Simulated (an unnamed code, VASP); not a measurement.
## Ta3N in VASP and in the unnamed code

```
CELL_PARAMETERS angstrom
3.03222 0.00000 0.00000
-1.51611 2.62598 0.00000
0.00000 0.00000 7.52414
ATOMIC_POSITIONS crystal
Ta 0.66667 0.33333 0.82607
Ta 0.33333 0.66667 0.17393
Ta 0.00000 0.00000 0.50000
N 0.00000 0.00000 0.00000
```

Alike in both runs: functional PBE; k mesh 10 × 10 × 4; occupations fermi-dirac, width 0.05 eV; no spin polarisation; Hubbard terms Ta d U = 1.0 eV.

```csv
,VASP,unnamed code
version,VASP 6.6.1,unnamed code
potentials or method,"VASP PAW PBE potentials, release 64 (Ta_sv_GW, N)",unnamed-code PAW
plane-wave cutoff (eV),700,420
valence electrons in the cell,44,44
task,single point,projected density of states
```

|  | VASP | unnamed code | unnamed code less VASP |
| --- | --- | --- | --- |
| gap on the k mesh at the Fermi level (eV) | none | none | - |
| pressure (GPa) | 2.0 | 0.0 | -1.97 |
| traceless stress, the component that is largest in VASP (GPa) | 0.66 | 0.84 | +0.187 |
| rms of the force components (eV/Å) | 0.001 | 0.039 | +0.0385 |

The programs project onto different local orbitals, so the same U acts differently, and such runs can settle in different states. Atom by atom the forces differ by 0.038 eV/Å (rms over components). A gap of «none» marks a metal or a gap that the smearing closes.

Neither program's run includes spin-orbit coupling.

Cost of the runs:

|  | VASP | unnamed code |
| --- | --- | --- |
| wall time | not given | 18 s |
| run on | 1 core | 2 threads |
| processor | Intel Xeon 6975P-C (Granite Rapids) | Arm Neoverse N1 |
| launch command | `mpirun -np 1 vasp_std > vasp.out` | `dft run input.yaml --threads 2 --pin off --max-ram 5632MiB --backend cpu --events-out ev --progress --plain --runs-dir out` |

Each time is that of a single run on a host shared with other jobs, which can slow it. A run may also have computed things that aren't shown. The unnamed code was a development build.
